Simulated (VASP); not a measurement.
# InP in VASP: single point with r2SCAN

Aim: the single point of InP with r2SCAN.

All numbers are computed with VASP 6.6.1; they aren't measurements. Logs are shortened: lines on timing, memory, paths and dates and some standing lists are left out, and cuts for length are marked.

### Step 1. The cell of the first run

The typed cell holds 2 atoms: a = 3.887 Å, b = 3.887 Å, c = 3.887 Å, α = 60.00°, β = 60.00°, γ = 60.00°.

### Step 2. Single point, r2SCAN

POSCAR

```
InP
1.0
    1.9434892333      1.1220740320      3.1733462713
   -1.9434892333      1.1220740320      3.1733462713
    0.0000000000     -2.2441480640      3.1733462713
In P
1 1
Direct
    0.0000000000      0.0000000000      0.0000000000
    0.5000000000      0.5000000000      0.5000000000
```

INCAR.step1

```
PREC     = Accurate       # precision mode
ENCUT    = 550            # plane-wave cutoff, eV
ISMEAR   = 0              # smearing method
SIGMA    = 0.1            # smearing width, eV
LREAL    = False          # projectors in reciprocal space
LASPH    = True           # aspherical terms in the spheres
NELM     = 120            # most SCF steps
NBANDS   = 16             # bands
GGA      = PE             # functional
ALGO     = Normal         # electronic algorithm
EDIFF    = 1E-5           # SCF threshold, eV
LWAVE    = True           # write WAVECAR
LCHARG   = False          # write CHGCAR
GGA_COMPAT= False
```

INCAR.step2

```
PREC     = Accurate       # precision mode
ENCUT    = 550            # plane-wave cutoff, eV
EDIFF    = 1E-6           # SCF threshold, eV
ISMEAR   = 0              # smearing method
SIGMA    = 0.1            # smearing width, eV
LREAL    = False          # projectors in reciprocal space
LASPH    = True           # aspherical terms in the spheres
NELM     = 120            # most SCF steps
ALGO     = Normal         # electronic algorithm
ISIF     = 2              # what is computed and relaxed
LWAVE    = False          # write WAVECAR
LCHARG   = False          # write CHGCAR
METAGGA  = R2SCAN         # meta-GGA
LMIXTAU  = True         
NBANDS   = 16             # bands
ISTART   = 1            
GGA_COMPAT= False
```

KPOINTS

```
regular mesh
0
Gamma
  18 18 18
```

Potentials or basis: VASP PAW PBE potentials, release 64 (In_d, P).

Launch:

```bash
$ cat potpaw_PBE.64/In_d/POTCAR potpaw_PBE.64/P/POTCAR > POTCAR
$ cp INCAR.step1 INCAR
$ mpirun -np 1 vasp_std > vasp.out
$ cp INCAR.step2 INCAR
$ mpirun -np 1 vasp_std > vasp.out
```

OUTCAR:

```text
PREC = Accurate
   ENCUT = 550
   EDIFF = 1E-6
   ISMEAR = 0
   LREAL = False
   LASPH = True
   NELM = 120
   ISIF = 2
   METAGGA = R2SCAN
   ISTART = 1

 ion  position               nearest neighbor table
   1  0.000  0.000  0.000-   2 2.75   2 2.75   2 2.75   2 2.75   2 2.75   2 2.75
   2  0.500  0.500  0.500-   1 2.75   1 2.75   1 2.75   1 2.75   1 2.75   1 2.75

  LATTYP: Found a trigonal (rhomboedric) cell.
 ALAT       =     3.8866858750
 COS(alpha) =     0.4999247167

  Lattice vectors:

 A1 = (   1.9434892333,   1.1220740320,   3.1733462713)
 A2 = (  -1.9434892333,   1.1220740320,   3.1733462713)
 A3 = (   0.0000000000,  -2.2441480640,   3.1733462713)

Analysis of symmetry for initial positions (statically):
=====================================================================
 Subroutine PRICEL returns:
 Original cell was already a primitive cell.

 Routine SETGRP: Setting up the symmetry group for a
 trigonal (rhombohedral) supercell.

 Subroutine GETGRP returns: Found 12 space group operations
 (whereof 12 operations were pure point group operations)
 out of a pool of 12 trial point group operations.

The static configuration has the point symmetry D_3d.

Analysis of symmetry for dynamics (positions and initial velocities):
=====================================================================
 Subroutine PRICEL returns:
 Original cell was already a primitive cell.

 Routine SETGRP: Setting up the symmetry group for a
 trigonal (rhombohedral) supercell.

 Subroutine GETGRP returns: Found 12 space group operations
 (whereof 12 operations were pure point group operations)
 out of a pool of 12 trial point group operations.

The dynamic configuration has the point symmetry D_3d.

 Subroutine INISYM returns: Found 12 space group operations
 (whereof 12 operations are pure point group operations),
 and found     1 'primitive' translations

----------------------------------------------------------------------------------------

                                     Primitive cell

  volume of cell :      41.5214

  direct lattice vectors                    reciprocal lattice vectors
     1.943489233  1.122074032  3.173346271     0.257269241  0.148534466  0.105041589
    -1.943489233  1.122074032  3.173346271    -0.257269241  0.148534466  0.105041589
     0.000000000 -2.244148064  3.173346271     0.000000000 -0.297068931  0.105041589

  length of vectors
     3.886685875  3.886685875  3.886685875     0.315093137  0.315093137  0.315093137

  position of ions in fractional coordinates (direct lattice)
     0.000000000  0.000000000  0.000000000
     0.500000000  0.500000000  0.500000000

  ion indices of the primitive-cell ions
   primitive index   ion index
                 1           1
                 2           2

----------------------------------------------------------------------------------------

 KPOINTS: regular mesh

Automatic generation of k-mesh.
 Grid dimensions read from file:
 generate k-points for:   18   18   18

 Generating k-lattice:

  Cartesian coordinates                     Fractional coordinates (reciprocal lattice)
     0.014292736  0.008251915  0.005835644     0.055555556  0.000000000 -0.000000000
    -0.014292736  0.008251915  0.005835644     0.000000000  0.055555556 -0.000000000
     0.000000000 -0.016503830  0.005835644    -0.000000000 -0.000000000  0.055555556

  Length of vectors
     0.017505174  0.017505174  0.017505174

  Shift w.r.t. Gamma in fractional coordinates (k-lattice)
     0.000000000  0.000000000  0.000000000

 Subroutine IBZKPT returns following result:
 ===========================================

 Found    580 irreducible k-points:

 Following reciprocal coordinates:
            Coordinates               Weight
  0.000000  0.000000  0.000000      1.000000
  0.055556  0.000000  0.000000      6.000000
  0.111111  0.000000  0.000000      6.000000
  0.166667  0.000000  0.000000      6.000000
  0.222222  0.000000  0.000000      6.000000
  0.277778  0.000000 -0.000000      6.000000
[... 16 lines left out ...]
 -0.277778  0.055556  0.000000     12.000000
 -0.222222  0.055556  0.000000     12.000000
 [... further k-points ...]
   k-points           NKPTS =    580   k-points in BZ     NKDIM =    580   number of bands    NBANDS=     16
   number of dos      NEDOS =    301   number of ions     NIONS =      2
   total plane-waves  NPLWV =  27000
   dimension x,y,z NGX =    30 NGY =   30 NGZ =   30
   dimension x,y,z NGXF=    60 NGYF=   60 NGZF=   60
   ions per type =               1   1
   NGX,Y,Z   is equivalent  to a cutoff of  12.83, 12.83, 12.83 a.u.
   NGXF,Y,Z  is equivalent  to a cutoff of  25.66, 25.66, 25.66 a.u.
 SYSTEM =  unknown system
   PREC   = accura    normal or accurate (medium, high low for compatibility)
   ISTART =      1    job   : 0-new  1-cont  2-samecut
   ICHARG =      0    charge: 1-file 2-atom 10-const
   ISPIN  =      1    spin polarized calculation?
   LNONCOLLINEAR =      F non collinear calculations
   LSORBIT =      F    spin-orbit coupling
   LASPH  =      T    aspherical Exc in radial PAW
   ENCUT  =  550.0 eV  40.42 Ry    6.36 a.u.   7.43  7.43  7.43*2*pi/ulx,y,z
   NELM   =    120;   NELMIN=  2; NELMDL=  0     # of ELM steps
   EDIFF  = 0.1E-05   stopping-criterion for ELM
   LREAL  =      F    real-space projection
   EDIFFG = 0.1E-04   stopping-criterion for IOM
   NSW    =      0    number of steps for IOM
   IBRION =     -1    ionic relax: 0-MD 1-quasi-New 2-CG
   NFREE  =      0    steps in history (QN), initial steepest desc. (CG)
   ISIF   =      2    stress and relaxation
   ISYM   =      2    0-nonsym 1-usesym 2-fastsym
   POTIM  = 0.5000    time-step for ionic-motion
   TEBEG  =    0.0;   TEEND  =   0.0 temperature during run
   PSTRESS=    0.0 pullay stress
   NELECT =      18.0000    total number of electrons
   NUPDOWN=      -1.0000    fix difference up-down
   EMIN   =  10.00;   EMAX   =-10.00  energy-range for DOS
   EFERMI =   0.00;   METHOD = LEGACY
   ISMEAR =     0;   SIGMA  =   0.10  broadening in eV -4-tet -1-fermi 0-gaus
   EFERMI_NEDOS =   21; number of points for ismear=-14 and -15
   IALGO  =     38    algorithm
   IMIX   =      4    mixing-type and parameters
     AMIX     =   0.40;   BMIX     =  1.00
     AMIX_MAG =   1.60;   BMIX_MAG =  1.00
  volume/ion in A,a.u.               =      20.76       140.10
  Fermi-wavevector in a.u.,A,eV,Ry     =   1.239010  2.341390 20.886933  1.535146
  Thomas-Fermi vector in A             =   2.373511
   LORBIT       =      0    0 simple, 1 ext, 2 COOP (PROOUT), +10 PAW based schemes
   METAGGA = R2SCAN    functional components
   LHFCALC =     F    Hartree Fock is set to
   AEXX    =    0.0000 exact exchange contribution
   IVDW    =     0    specifies the selected vdW correction
   LEPSILON=     F    determine dielectric tensor
   LRPA    =     F    only Hartree local field effects (RPA)
 non-spin polarized calculation
 Gauss-broadening in eV      SIGMA  =   0.10
  energy-cutoff  :      550.00
  volume of cell :       41.52
 maximum number of plane-waves:      1243
 NGX is ok and might be reduce to    30

 number of electron      18.0000005 magnetization

 Free energy of the ion-electron system (eV)
  ---------------------------------------------------
  ext. energy  EPLUGINS =         0.00000000
  ---------------------------------------------------
  free energy    TOTEN  =       -31.73523986 eV

  energy without entropy =      -31.72899467  energy(sigma->0) =      -31.73211726

 E-fermi :   7.2116     XC(G=0): -11.1212

 val. band max:        7.2098534160   @ k =  -0.0556   0.2778   0.0556
 cond. band min:       7.2349270541   @ k =   0.3889   0.3889   0.3889
 fundamental gap:      0.0250736381
 Fermi energy:         7.2116342454

 k-point     1 :       0.0000    0.0000    0.0000
  band No.  band energies     occupation
      1      -7.6086      2.00000
      2      -7.6086      2.00000
      3      -7.5692      2.00000
      4      -7.5692      2.00000
      5      -7.5691      2.00000
      6      -5.4950      2.00000
[... 8 lines left out ...]
     15      16.4253      0.00000
     16      16.4253      0.00000

 k-point     2 :       0.0556    0.0000    0.0000
  band No.  band energies     occupation
      1      -7.6101      2.00000
      2      -7.6101      2.00000
      3      -7.5692      2.00000
      4      -7.5672      2.00000
      5      -7.5672      2.00000
      6      -5.4541      2.00000
[... 8 lines left out ...]
     15      15.9041      0.00000
     16      16.4314      0.00000

 k-point     3 :       0.1111    0.0000    0.0000
  band No.  band energies     occupation
      1      -7.6152      2.00000
      2      -7.6152      2.00000
      3      -7.5696      2.00000
      4      -7.5607      2.00000
      5      -7.5607      2.00000
      6      -5.3317      2.00000
[... 8 lines left out ...]
     15      15.4953      0.00000
     16      16.3214      0.00000

 k-point     4 :       0.1667    0.0000    0.0000
  band No.  band energies     occupation
      1      -7.6241      2.00000
      2      -7.6241      2.00000
      3      -7.5705      2.00000
      4      -7.5498      2.00000
      5      -7.5498      2.00000
      6      -5.1301      2.00000
[... 8 lines left out ...]
     15      15.6977      0.00000
     16      16.2049      0.00000
[... 324 lines left out ...]
 k-point    22 :      -0.3333    0.0556    0.0000
  band No.  band energies     occupation
      1      -7.6674      2.00000
      2      -7.6659      2.00000
      3      -7.5763      2.00000
      4      -7.5044      2.00000
      5      -7.4985      2.00000
      6      -3.9569      2.00000
[... 8 lines left out ...]
     15      17.2422      0.00000
     16      18.6275      0.00000

 k-point    23 :      -0.2778    0.0556    0.0000
  band No.  band energies     occupation
      1      -7.6575      2.00000
      2      -7.6524      2.00000
      3      -7.5742      2.00000
      4      -7.5191      2.00000
      5      -7.5111      2.00000
      6      -4.3495      2.00000
[... 8 lines left out ...]
     15      16.6083      0.00000
     16      17.8694      0.00000

 k-point    24 :      -0.2222    0.0556    0.0000
  band No.  band energies     occupation
      1      -7.6459      2.00000
      2      -7.6382      2.00000
      3      -7.5725      2.00000
      4      -7.5344      2.00000
      5      -7.5255      2.00000
      6      -4.7079      2.00000
[... 8 lines left out ...]
     15      16.3941      0.00000
     16      17.1822      0.00000

 [... further k-points ...]
[... 5 lines left out ...]
  --------------------------------------------------------------------------------------
  -------------------------------------------------------------------------------------
  Total       -0.0019455     -0.0019455      0.0000723      0.0000000     -0.0000000      0.0000000
  in kB       -0.0750723     -0.0750723      0.0027882      0.0000000     -0.0000000      0.0000000
  external PRESSURE =      -0.0491188 kB  Pullay stress =       0.0000000 kB

 VOLUME and BASIS-vectors are now :
 -----------------------------------------------------------------------------
  energy-cutoff  :      550.00
  volume of cell :       41.52
      direct lattice vectors                 reciprocal lattice vectors
     1.943489233  1.122074032  3.173346271     0.257269241  0.148534466  0.105041589
    -1.943489233  1.122074032  3.173346271    -0.257269241  0.148534466  0.105041589
     0.000000000 -2.244148064  3.173346271     0.000000000 -0.297068931  0.105041589

 POSITION                                       TOTAL-FORCE (eV/Angst)
 -----------------------------------------------------------------------------------
      0.00000      0.00000      0.00000         0.000000      0.000000     -0.000000
      0.00000      0.00000      4.76002        -0.000000     -0.000000      0.000000
 -----------------------------------------------------------------------------------
    total drift:                                0.000000      0.000000      0.000000

  FREE ENERGIE OF THE ION-ELECTRON SYSTEM (eV)
  ---------------------------------------------------
  free  energy   TOTEN  =       -31.7352398595 eV

  energy  without entropy=      -31.7289946662  energy(sigma->0) =      -31.73211726
```

It took 26 min on 1 thread of Intel Xeon 8259CL, shared host; peak memory 0.5 GiB.

What came out:

| Property | Result |
| --- | --- |
| Free energy | -31.7352 eV |
| Pressure | 0.0 GPa |
| Band gap on the k mesh | zero (bands 9 and 10 overlap by 2.61 eV) |

Caveat: the PAW data sets were made with another functional, which shifts forces and pressure a little; spin-orbit coupling is left out, which moves the levels of the heavy elements.

The gap in the log of VASP goes by the Fermi energy; the results here count the filled bands.